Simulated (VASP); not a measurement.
Write the native input for VASP 6.6.1 that does the following.

```
Task                   : single point
Functional             : PBE
Potentials or basis    : VASP PAW PBE potentials, release 64 (V_sv, Si, S)
Cutoff                 : 520 eV
k mesh                 : 8 × 8 × 8
Occupations            : gaussian, width 0.1 eV
Spin                   : no spin polarisation
Dipole correction      : no
Further INCAR settings : ALGO = Normal; EDIFF = 1e-06; NBANDS = 33
```

The structure of V2SiS3 lies in POSCAR:

```
V2SiS3
1.0
    4.6105376386      0.0000000000      0.0000000000
    0.0000000000      4.6105376386      0.0000000000
    0.0000000000      0.0000000000      4.5882397777
V Si S
2 1 3
Direct
    0.5000000000      0.0000000000      0.2620780534
    0.0000000000      0.5000000000      0.2620780534
    0.5000000000      0.5000000000      0.0553212838
    0.5000000000      0.0000000000      0.7669589894
    0.0000000000      0.5000000000      0.7669589894
    0.0000000000      0.0000000000      0.2791683805
```

The cell was generated, and may not be a known phase.

The input as run:

INCAR

```
SYSTEM = V2SiS3
PREC = Accurate
ENCUT = 520
EDIFF = 1E-6
ISMEAR = 0
SIGMA = 0.1
LREAL = .False.
LASPH = .True.
NELM = 100
ALGO = Normal
ISIF = 2
LWAVE = .False.
LCHARG = .True.
GGA = PE
LELF = .True.
LVHAR = .True.
NBANDS = 33
```

KPOINTS

```
regular mesh
0
Gamma
  8 8 8
  0 0 0
```

Potentials or basis: VASP PAW PBE potentials, release 64 (V_sv, Si, S).

Launch:

```bash
$ cat potpaw_PBE.64/V_sv/POTCAR potpaw_PBE.64/Si/POTCAR potpaw_PBE.64/S/POTCAR > POTCAR
$ mpirun -np 1 vasp_std > vasp.out
```

Results of the run:

- Pressure: 0.0 GPa
- Largest force: 0.007 eV/Å
- Band gap on the k mesh: zero (bands 24 and 25 overlap by 1.33 eV)

Caveat: the run has no spin polarisation.

It took 96 s on 1 thread of Intel(R) Xeon(R) 6975P-C (Granite Rapids), with other jobs on the host, peak memory 0.34 GiB.
